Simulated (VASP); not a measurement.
# BaSrTi2O6 (Amm2) in VASP: single point with r2SCAN

Aim: the single point of BaSrTi2O6 with r2SCAN.

Everything below comes from runs of VASP 6.6.1. Logs are shortened: lines on timing, memory, paths and dates and some standing lists are left out, and cuts for length are marked.

## Step 1: The cell of the first run

It takes space group Amm2 (No. 38, orthorhombic). Conventional cell: a = 3.945 Å, b = 7.889 Å, c = 8.111 Å, α = 90.00°, β = 90.00°, γ = 90.00°. Sr (site symmetry mm2) has 12 O at 2.78 to 2.88 Å and 8 Ti at 3.41 to 3.49 Å within 3.7 Å. Ba (site symmetry mm2) has 12 O at 2.78 to 2.88 Å and 8 Ti at 3.41 to 3.49 Å within 3.7 Å. Within 2.4 Å of Ti (site symmetry m) lie 6 O at 1.82 to 2.23 Å. O (site symmetry mm2) has 2 Ti at 1.98 Å within 2.6 Å. O (site symmetry mm2) has 2 Ti at 1.98 Å within 2.6 Å. Within 2.6 Å of O (site symmetry m) lie 2 Ti at 1.98 Å. O (site symmetry m) has 2 Ti at 1.82 to 2.23 Å within 2.4 Å.

## Step 2: Single point, r2SCAN

Input file POSCAR:

```
BaSrTi2O6
1.0
   -3.9445116300      0.0000000000      0.0000000000
    0.0000000000      3.9445116300      4.0554972500
    0.0000000000      3.9445116300     -4.0554972500
Sr Ba Ti O
1 1 2 6
Direct
    0.5000000000      0.0412707300      0.4587292700
    0.5000000000      0.5412707300      0.9587292700
    0.0000000000      0.0500213500      0.9499786500
    0.0000000000      0.5500213500      0.4499786500
    0.0000000000      0.2821102700      0.2178897300
    0.0000000000      0.7821102700      0.7178897300
    0.5000000000      0.0321102700      0.9678897300
    0.5000000000      0.5321102700      0.4678897300
    0.0000000000      0.2744858800      0.7255141200
    0.0000000000      0.7744858800      0.2255141200
```

Input file INCAR.step1:

```
SYSTEM = BaSrTi2O6
PREC = Accurate
ENCUT = 660
ISMEAR = 0
SIGMA = 0.1
LREAL = .False.
LASPH = .True.
NELM = 120
NBANDS = 51
GGA = PE
ALGO = Normal
EDIFF = 1E-5
LWAVE = .True.
LCHARG = .False.
GGA_COMPAT = .False.
```

Input file INCAR.step2:

```
SYSTEM = BaSrTi2O6
PREC = Accurate
ENCUT = 660
EDIFF = 1E-6
ISMEAR = 0
SIGMA = 0.1
LREAL = .False.
LASPH = .True.
NELM = 120
ALGO = Normal
ISIF = 2
LWAVE = .False.
LCHARG = .True.
METAGGA = R2SCAN
LMIXTAU = .True.
LELF = .True.
LVHAR = .True.
NBANDS = 51
ISTART = 1
GGA_COMPAT = .False.
```

Input file KPOINTS:

```
regular mesh
0
Gamma
  4 4 4
  0 0 0
```

Potentials or basis: VASP PAW PBE potentials, release 64 (Sr_sv, Ba_sv, Ti_sv, O).

Launch:

```console
$ cat potpaw_PBE.64/Sr_sv/POTCAR potpaw_PBE.64/Ba_sv/POTCAR potpaw_PBE.64/Ti_sv/POTCAR potpaw_PBE.64/O/POTCAR > POTCAR
$ cp INCAR.step1 INCAR
$ mpirun -np 1 vasp_std > vasp.out
$ cp INCAR.step2 INCAR
$ mpirun -np 1 vasp_std > vasp.out
```

OUTCAR:

```text
SYSTEM = BaSrTi2O6
   PREC = Accurate
   ENCUT = 660
   EDIFF = 1E-6
   ISMEAR = 0
   LREAL = .False.
   LASPH = .True.
   NELM = 120
   ISIF = 2
   METAGGA = R2SCAN
   ISTART = 1

 ion  position               nearest neighbor table
   1  0.500  0.041  0.459-   5 2.78   5 2.78   8 2.78   7 2.78  10 2.79   9 2.79   9 2.79  10 2.79
                             7 2.88   6 2.88   6 2.88   8 2.88   4 3.41   3 3.41   3 3.41   4 3.41
   2  0.500  0.541  0.959-   6 2.78   6 2.78   8 2.78   7 2.78  10 2.79   9 2.79   9 2.79  10 2.79
                             5 2.88   5 2.88   8 2.88   7 2.88   4 3.41   3 3.41   3 3.41   4 3.41
   3  0.000  0.050  0.950-   9 1.82   6 1.98   7 1.98   5 1.98   7 1.98  10 2.23   1 3.41   1 3.41
                             2 3.41   2 3.41   1 3.49   2 3.49   1 3.49   2 3.49
   4  0.000  0.550  0.450-  10 1.82   6 1.98   8 1.98   5 1.98   8 1.98   9 2.23   1 3.41   1 3.41
                             2 3.41   2 3.41   2 3.49   1 3.49   2 3.49   1 3.49
   5  0.000  0.282  0.218-   3 1.98   4 1.98   1 2.78   1 2.78   2 2.88   2 2.88
   6  0.000  0.782  0.718-   3 1.98   4 1.98   2 2.78   2 2.78   1 2.88   1 2.88
   7  0.500  0.032  0.968-   3 1.98   3 1.98   1 2.78   2 2.78   1 2.88   2 2.88
   8  0.500  0.532  0.468-   4 1.98   4 1.98   1 2.78   2 2.78   2 2.88   1 2.88
   9  0.000  0.274  0.726-   3 1.82   4 2.23   1 2.79   2 2.79   1 2.79   2 2.79
  10  0.000  0.774  0.226-   4 1.82   3 2.23   1 2.79   2 2.79   1 2.79   2 2.79

  LATTYP: Found a base centered orthorhombic cell.
 ALAT       =     7.8890232600
 B/A-ratio  =     1.0281367202
 C/A-ratio  =     0.5000000000

  Lattice vectors:

 A1 = (   0.0000000000,   3.9445116300,   4.0554972500)
 A2 = (   0.0000000000,   3.9445116300,  -4.0554972500)
 A3 = (  -3.9445116300,   0.0000000000,   0.0000000000)

Analysis of symmetry for initial positions (statically):
=====================================================================
 Subroutine PRICEL returns:
 Original cell was already a primitive cell.

 Routine SETGRP: Setting up the symmetry group for a
 base centered orthorhombic supercell.

 Subroutine GETGRP returns: Found  4 space group operations
 (whereof  2 operations were pure point group operations)
 out of a pool of  8 trial point group operations.

The static configuration has the point symmetry C_1h.
 The point group associated with its full space group is C_2v.

Analysis of symmetry for dynamics (positions and initial velocities):
=====================================================================
 Subroutine PRICEL returns:
 Original cell was already a primitive cell.

 Routine SETGRP: Setting up the symmetry group for a
 base centered orthorhombic supercell.

 Subroutine GETGRP returns: Found  4 space group operations
 (whereof  2 operations were pure point group operations)
 out of a pool of  8 trial point group operations.

The dynamic configuration has the point symmetry C_1h.
 The point group associated with its full space group is C_2v.

 Subroutine INISYM returns: Found  4 space group operations
 (whereof  2 operations are pure point group operations),
 and found     1 'primitive' translations

----------------------------------------------------------------------------------------

                                     Primitive cell

  volume of cell :     126.2004

  direct lattice vectors                    reciprocal lattice vectors
    -3.944511630  0.000000000  0.000000000    -0.253516809  0.000000000  0.000000000
     0.000000000  3.944511630  4.055497250     0.000000000  0.126758404  0.123289444
     0.000000000  3.944511630 -4.055497250     0.000000000  0.126758404 -0.123289444

  length of vectors
     3.944511630  5.657404877  5.657404877     0.253516809  0.176827543  0.176827543

  position of ions in fractional coordinates (direct lattice)
     0.500000000  0.041270730  0.458729270
     0.500000000  0.541270730  0.958729270
     0.000000000  0.050021350  0.949978650
     0.000000000  0.550021350  0.449978650
     0.000000000  0.282110270  0.217889730
     0.000000000  0.782110270  0.717889730
     0.500000000  0.032110270  0.967889730
     0.500000000  0.532110270  0.467889730
     0.000000000  0.274485880  0.725514120
     0.000000000  0.774485880  0.225514120

  ion indices of the primitive-cell ions
   primitive index   ion index
                 1           1
                 2           2
                 3           3
                 4           4
                 5           5
                 6           6
                 7           7
                 8           8
                 9           9
                10          10

----------------------------------------------------------------------------------------

 KPOINTS: regular mesh

Automatic generation of k-mesh.
 Grid dimensions read from file:
 generate k-points for:    4    4    4

 Generating k-lattice:

  Cartesian coordinates                     Fractional coordinates (reciprocal lattice)
    -0.063379202  0.000000000  0.000000000     0.250000000  0.000000000  0.000000000
     0.000000000  0.031689601  0.030822361     0.000000000  0.250000000  0.000000000
     0.000000000  0.031689601 -0.030822361     0.000000000  0.000000000  0.250000000

  Length of vectors
     0.063379202  0.044206886  0.044206886

  Shift w.r.t. Gamma in fractional coordinates (k-lattice)
     0.000000000  0.000000000  0.000000000

 Subroutine IBZKPT returns following result:
 ===========================================

 Found     21 irreducible k-points:

 Following reciprocal coordinates:
            Coordinates               Weight
  0.000000  0.000000  0.000000      1.000000
  0.250000  0.000000  0.000000      2.000000
  0.500000  0.000000  0.000000      1.000000
  0.000000  0.250000 -0.000000      4.000000
  0.250000  0.250000 -0.000000      8.000000
  0.500000  0.250000 -0.000000      4.000000
[... 13 lines left out ...]
  0.250000  0.500000  0.500000      2.000000
  0.500000  0.500000  0.500000      1.000000
   k-points           NKPTS =     21   k-points in BZ     NKDIM =     21   number of bands    NBANDS=     51
   number of dos      NEDOS =    301   number of ions     NIONS =     10
   total plane-waves  NPLWV =  82944
   dimension x,y,z NGX =    36 NGY =   48 NGZ =   48
   dimension x,y,z NGXF=    72 NGYF=   96 NGZF=   96
   ions per type =               1   1   2   6
   NGX,Y,Z   is equivalent  to a cutoff of  15.17, 14.11, 14.11 a.u.
   NGXF,Y,Z  is equivalent  to a cutoff of  30.35, 28.21, 28.21 a.u.
 SYSTEM =  BaSrTi2O6
   PREC   = accura    normal or accurate (medium, high low for compatibility)
   ISTART =      1    job   : 0-new  1-cont  2-samecut
   ICHARG =      0    charge: 1-file 2-atom 10-const
   ISPIN  =      1    spin polarized calculation?
   LNONCOLLINEAR =      F non collinear calculations
   LSORBIT =      F    spin-orbit coupling
   LASPH  =      T    aspherical Exc in radial PAW
   ENCUT  =  660.0 eV  48.51 Ry    6.96 a.u.   8.26 11.85 11.85*2*pi/ulx,y,z
   NELM   =    120;   NELMIN=  2; NELMDL=  0     # of ELM steps
   EDIFF  = 0.1E-05   stopping-criterion for ELM
   LREAL  =      F    real-space projection
   EDIFFG = 0.1E-04   stopping-criterion for IOM
   NSW    =      0    number of steps for IOM
   IBRION =     -1    ionic relax: 0-MD 1-quasi-New 2-CG
   NFREE  =      0    steps in history (QN), initial steepest desc. (CG)
   ISIF   =      2    stress and relaxation
   ISYM   =      2    0-nonsym 1-usesym 2-fastsym
   POTIM  = 0.5000    time-step for ionic-motion
   TEBEG  =    0.0;   TEEND  =   0.0 temperature during run
   PSTRESS=    0.0 pullay stress
   NELECT =      80.0000    total number of electrons
   NUPDOWN=      -1.0000    fix difference up-down
   EMIN   =  10.00;   EMAX   =-10.00  energy-range for DOS
   EFERMI =   0.00;   METHOD = LEGACY
   ISMEAR =     0;   SIGMA  =   0.10  broadening in eV -4-tet -1-fermi 0-gaus
   EFERMI_NEDOS =   21; number of points for ismear=-14 and -15
   IALGO  =     38    algorithm
   IMIX   =      4    mixing-type and parameters
     AMIX     =   0.40;   BMIX     =  1.00
     AMIX_MAG =   1.60;   BMIX_MAG =  1.00
  volume/ion in A,a.u.               =      12.62        85.16
  Fermi-wavevector in a.u.,A,eV,Ry     =   1.406322  2.657562 26.908790  1.977740
  Thomas-Fermi vector in A             =   2.528694
   LORBIT       =      0    0 simple, 1 ext, 2 COOP (PROOUT), +10 PAW based schemes
   METAGGA = R2SCAN    functional components
   LHFCALC =     F    Hartree Fock is set to
   AEXX    =    0.0000 exact exchange contribution
   IVDW    =     0    specifies the selected vdW correction
   LEPSILON=     F    determine dielectric tensor
   LRPA    =     F    only Hartree local field effects (RPA)
 non-spin polarized calculation
 Gauss-broadening in eV      SIGMA  =   0.10
  energy-cutoff  :      660.00
  volume of cell :      126.20
 maximum number of plane-waves:      4883
 NGX is ok and might be reduce to    36

 number of electron      80.0000013 magnetization

 Free energy of the ion-electron system (eV)
  ---------------------------------------------------
  ext. energy  EPLUGINS =         0.00000000
  ---------------------------------------------------
  free energy    TOTEN  =      -137.49842063 eV

  energy without entropy =     -137.49842063  energy(sigma->0) =     -137.49842063

 E-fermi :   4.2721     XC(G=0): -11.7916

 val. band max:        3.6501946229   @ k =   0.5000   0.0000   0.0000
 cond. band min:       5.8948038898   @ k =   0.0000   0.0000   0.0000
 fundamental gap:      2.2446092669
 Fermi energy:         4.2720965469

 k-point     1 :       0.0000    0.0000    0.0000
  band No.  band energies     occupation
      1     -55.1083      2.00000
      2     -55.1060      2.00000
      3     -30.5352      2.00000
      4     -30.4218      2.00000
      5     -30.3742      2.00000
      6     -30.3413      2.00000
[... 43 lines left out ...]
     50       9.1034      0.00000
     51       9.4273      0.00000
[... 1078 lines left out ...]
     50      11.8580      0.00000
     51      11.9351      0.00000

------------------------ aborting loop because EDIFF is reached ----------------------------------------

  FORCE on cell =-STRESS in cart. coord.  units (eV):
  Direction    XX          YY          ZZ          XY          YZ          ZX
  --------------------------------------------------------------------------------------
  -------------------------------------------------------------------------------------
  Total        0.0094579      0.0439135      0.2436591      0.0000000      0.0000000      0.0000000
  in kB        0.1200728      0.5575042      3.0933754      0.0000000      0.0000000      0.0000000
  external PRESSURE =       1.2569842 kB  Pullay stress =       0.0000000 kB

 VOLUME and BASIS-vectors are now :
 -----------------------------------------------------------------------------
  energy-cutoff  :      660.00
  volume of cell :      126.20
      direct lattice vectors                 reciprocal lattice vectors
    -3.944511630  0.000000000  0.000000000    -0.253516809  0.000000000  0.000000000
     0.000000000  3.944511630  4.055497250     0.000000000  0.126758404  0.123289444
     0.000000000  3.944511630 -4.055497250     0.000000000  0.126758404 -0.123289444

 POSITION                                       TOTAL-FORCE (eV/Angst)
 -----------------------------------------------------------------------------------
     -1.97226      1.97226     -1.69300         0.000000      0.000000      0.166054
     -1.97226      5.91677     -1.69300         0.000000      0.000000     -0.031474
      0.00000      3.94451     -3.64977         0.000000     -0.057365     -0.277335
      0.00000      3.94451      0.40572         0.000000      0.057365     -0.277335
      0.00000      1.97226      0.26045         0.000000      0.000000     -0.509668
      0.00000      5.91677      0.26045         0.000000      0.000000      0.305564
     -1.97226      3.94451     -3.79505         0.000000      0.088407     -0.127646
     -1.97226      3.94451      0.26045         0.000000     -0.088407     -0.127646
      0.00000      3.94451     -1.82914         0.000000     -0.474548      0.439743
      0.00000      3.94451      2.22635         0.000000      0.474548      0.439743
 -----------------------------------------------------------------------------------
    total drift:                               -0.000000      0.000000     -0.005041

  FREE ENERGIE OF THE ION-ELECTRON SYSTEM (eV)
  ---------------------------------------------------
  free  energy   TOTEN  =      -137.4984206342 eV

  energy  without entropy=     -137.4984206342  energy(sigma->0) =     -137.49842063
```

Wall time 20 min (1 thread of Oxide Virtual Turin-like, shared host); peak memory 0.4 GiB.

Results:

```yaml
Free_energy: -137.4984 eV
Pressure: 0.1 GPa
Largest_force: 0.647 eV/Å
Band_gap_on_the_k_mesh: 2.24 eV (least direct gap 2.61 eV)
```

Forces on the atoms (eV/Å):
```
Sr   0.000  0.000  0.166
Ba   0.000  0.000 -0.031
Ti   0.000 -0.057 -0.277
Ti   0.000  0.057 -0.277
O    0.000  0.000 -0.510
O    0.000  0.000  0.306
O    0.000  0.088 -0.128
O    0.000 -0.088 -0.128
O    0.000 -0.475  0.440
O    0.000  0.475  0.440
```

Levels at points of the mesh, in eV from the valence-band top:
```csv
k point,band 37,band 38,band 39,band 40,band 41,band 42,band 43,band 44
"(0.00, 0.00, 0.00)",-0.71,-0.56,-0.54,-0.37,2.24,2.66,2.66,4.01
"(0.50, 0.00, 0.00)",-1.15,-0.28,-0.28,0.00,2.77,4.00,4.07,4.55
"(0.00, 0.50, 0.00)",-1.22,-1.18,-0.98,-0.73,3.20,3.21,3.39,3.41
"(0.50, 0.50, 0.00)",-0.96,-0.84,-0.60,-0.58,3.72,3.77,4.20,4.23
"(0.00, 0.50, 0.50)",-1.32,-1.15,-0.78,-0.78,2.38,2.77,3.99,3.99
"(0.50, 0.50, 0.50)",-1.31,-1.07,-0.37,-0.07,4.01,4.02,4.09,4.09
```

Caveat: the PAW data sets were made with another functional, which shifts forces and pressure a little; spin-orbit coupling is left out, which moves the levels of the heavy elements.
